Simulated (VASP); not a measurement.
Set up this calculation in VASP 6.6.1, as the native input.

* Task: single point
* Functional: PBEsol
* Potentials or basis: VASP PAW PBE potentials, release 64 (Li_sv, B, C)
* Cutoff: 750 eV
* k mesh: 11 × 11 × 4
* Occupations: methfessel-paxton, width 0.1 eV
* Spin: no spin polarisation
* Dipole correction: no
* Further INCAR settings: ALGO = Normal; EDIFF = 1e-06; NBANDS = 16

The structure of LiB2C2 lies in POSCAR:

```
LiB2C2
1.0
    2.7146440000      0.0000000000      0.0000000000
   -1.3573220000      2.3509506662      0.0000000000
    0.0000000000      0.0000000000      7.1180530000
Li B C
1 2 2
Direct
    0.0000000000      0.0000000000      0.5000000000
    0.3333333333      0.6666666667      0.7498130000
    0.6666666667      0.3333333333      0.2501870000
    0.3333333333      0.6666666667      0.2582190000
    0.6666666667      0.3333333333      0.7417810000
```

These files were run (other wordings do the same):

INCAR

```
ALGO = Normal
EDIFF = 1E-6
ENCUT = 750
GGA = PS
GGA_COMPAT = False
ISIF = 2
ISMEAR = 1
LASPH = True
LCHARG = False
LREAL = False
LWAVE = False
NBANDS = 16
NELM = 120
PREC = Accurate
SIGMA = 0.1
```

KPOINTS

```
k-points
0
Gamma
  11 11 4
```

Potentials or basis: VASP PAW PBE potentials, release 64 (Li_sv, B, C).

The run is started by

```sh
$ cat potpaw_PBE.64/Li_sv/POTCAR potpaw_PBE.64/B/POTCAR potpaw_PBE.64/C/POTCAR > POTCAR
$ mpirun -np 1 vasp_std > vasp.out
```

It gave:

```yaml
Pressure: -2.5 GPa
Largest_force: 0.037 eV/Å
Band_gap_on_the_k_mesh: zero (an odd number of electrons rules out a gap without spin polarisation)
```

Caveat: the PAW data sets were made with another functional, which shifts forces and pressure a little; an odd number of electrons without spin polarisation forces a metal; a magnetic or distorted state may lie lower.

It took 69 s on 1 thread of Intel Xeon 8481C, with other jobs on the host, peak memory 0.22 GiB.
